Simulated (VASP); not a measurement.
Write the native input for VASP 6.6.1 that does the following.

* Task: single point
* Functional: PBE
* Potentials or basis: VASP PAW PBE potentials, release 64 (Si)
* Cutoff: 520 eV
* k mesh: 7 × 5 × 1
* Occupations: gaussian, width 0.1 eV
* Spin: no spin polarisation
* Dipole correction: yes
* Further INCAR settings: LREAL = Auto; ALGO = Normal; EDIFF = 1e-06; NBANDS = 51

The structure of Si lies in POSCAR:

```
Si
1.0
    5.4697624290      0.0000000000      0.0000000000
   -2.7348812145      8.2046436436      0.0000000000
    0.0000000000      0.0000000000     28.9273227248
Si
18
Direct
    0.1953499855      0.1714087737      0.2986126413
    0.0037533507      0.3718940082      0.2784386577
    0.6921811654      0.6723860203      0.2846967999
    0.6266649739      0.2603679113      0.3237599533
    0.2904873987      0.5902046336      0.3225053491
   -0.0692632387     -0.0860849302      0.3246140308
    0.7615311582      0.0810469628      0.3714313194
    0.4572966539      0.4260680501      0.3726996600
    0.1275766012      0.7573251534      0.3714930193
    0.0974600375      0.2535627159      0.4171019205
    0.7936737651      0.5915245580      0.4190825857
    0.4565115799     -0.0816809698      0.4227591533
    0.2722904029      0.0905306909      0.4640825637
   -0.0625037097      0.4188889820      0.4669247352
    0.6371979651      0.7543633982      0.4689253445
    0.5465539720      0.2942683565      0.5092584376
    0.2941821690      0.5760482409      0.5108490421
    0.0374325127     -0.1308643064      0.5088275789
```

One way to write it, as run:

INCAR

```
ALGO = Normal ; DIPOL = 0.5 0.5 0.396
EDIFF = 1E-6 ; ENCUT = 520
GGA = PE ; IDIPOL = 3
ISIF = 2 ; ISMEAR = 0
LASPH = T ; LCHARG = F
LDIPOL = T ; LREAL = Auto
LWAVE = F ; NBANDS = 51
NELM = 80 ; PREC = Accurate
SIGMA = 0.1
```

KPOINTS

```
k-points
0
Gamma
  7 5 1
```

Potentials or basis: VASP PAW PBE potentials, release 64 (Si).

Command:

```console
$ cat potpaw_PBE.64/Si/POTCAR > POTCAR
$ mpirun -np 1 vasp_std > vasp.out
```

Results of the run:

The largest force is 1.164 eV/Å. The band gap on the k mesh is zero (bands 36 and 37 overlap by 0.23 eV).

It took 91 min on 1 thread of Intel Xeon 8259CL (shared host), peak memory 1.5 GiB.
